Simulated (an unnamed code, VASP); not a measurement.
Two plane-wave programs on AlN

Contents of INCAR:

```
SYSTEM = AlN
ALGO = Normal
EDIFF = 1E-6
ENCUT = 520
GGA = PE
ISIF = 2
ISMEAR = 0
LASPH = .True.
LCHARG = .False.
LREAL = .False.
LWAVE = .False.
NBANDS = 26
NELM = 80
PREC = Accurate
SIGMA = 0.05
```

The input KPOINTS:

```
k-points
0
Gamma
  8 6 4
  0 0 0
```

Contents of POSCAR:

```
AlN
1.0
   -1.6567491617      2.8695737234      0.0000000000
    0.0000000000      0.0000000000      4.1874629526
    4.9702474850      2.8695737234      0.0000000000
Al N
4 4
Direct
    0.5797820240      0.7500000000      0.2186115250
    0.0000000000      0.7500000000      0.6666666667
    0.0000000000      0.2500000000      0.3333333333
    0.5000000000      0.2500000000      0.8333333333
    0.5000000000      0.2500000000      0.1666666667
    0.0000000000      0.2500000000      0.6666666667
    0.0000000000      0.7500000000      0.3333333333
    0.5000000000      0.7500000000      0.8333333333
```

Input for the unnamed code:

```yaml
crystal:
  lattice:
    - [-1.6567491617, 2.8695737234, 0.0]
    - [0.0, 0.0, 4.1874629526]
    - [4.970247485, 2.8695737234, 0.0]
  atoms:
    - { symbol: Al, position: [0.579782024, 0.75, 0.218611525] }
    - { symbol: Al, position: [0.0, 0.75, 0.6666666667] }
    - { symbol: Al, position: [0.0, 0.25, 0.3333333333] }
    - { symbol: Al, position: [0.5, 0.25, 0.8333333333] }
    - { symbol: "N", position: [0.5, 0.25, 0.1666666667] }
    - { symbol: "N", position: [0.0, 0.25, 0.6666666667] }
    - { symbol: "N", position: [0.0, 0.75, 0.3333333333] }
    - { symbol: "N", position: [0.5, 0.75, 0.8333333333] }
basis:
  ecutwfc: 420
kpoints:
  mp_grid: { grid: [8, 6, 4] }
hamiltonian:
  xc: pbe
  pseudopotentials: { kind: paw, paw: { folder: soft_1 } }
scf:
  occupations: { method: gaussian, width: 0.05 }
output:
  forces: true
  stress: true
  eigenvalues: true
  write_density: true
  write_potential: true
  elf: true
  volumetric_format: npy
```

Alike in both runs: task single point; functional PBE; k mesh 8 × 6 × 4; occupations gaussian, width 0.05 eV; no spin polarisation.

```csv
,VASP,unnamed code
version,VASP 6.6.1,unnamed code
potentials or method,"VASP PAW PBE potentials, release 64 (Al, N)","scalar-relativistic, plane waves, PAW"
plane-wave cutoff (eV),520,420
valence electrons in the cell,32,32
```

The unnamed code gave:

| Quantity | Value |
| --- | --- |
| gap on the k mesh at the Fermi level (eV) | 2.86 |
| least direct gap on the mesh (eV) | 2.86 |
| pressure (GPa) | 8.8 |
| traceless stress, the component that is largest in VASP (GPa) | 20.60 |
| rms of the force components (eV/Å) | 3.560 |

Task: Which values does VASP return?

Result: gap on the k mesh at the Fermi level (eV): 2.87; least direct gap on the mesh (eV): 2.87; pressure (GPa): 8.6; traceless stress, the component that is largest in VASP (GPa): 20.64; rms of the force components (eV/Å): 3.573.

Atom by atom the forces differ by 0.014 eV/Å (rms over components). The functional is the same, so the differences come from potentials, cutoffs and numerics.

Run times:

- unnamed code: 16 s of wall time on 2 threads of an Arm Neoverse N1, started by `dft run input.yaml --threads 2 --pin off --max-ram 4096MiB --backend cpu --events-out ev --progress --plain --runs-dir out`.

Each time is that of a single run on a shared host, so it is rough. A run may also have computed things that aren't shown. The unnamed code was a development build. These times show the scale of the cost.
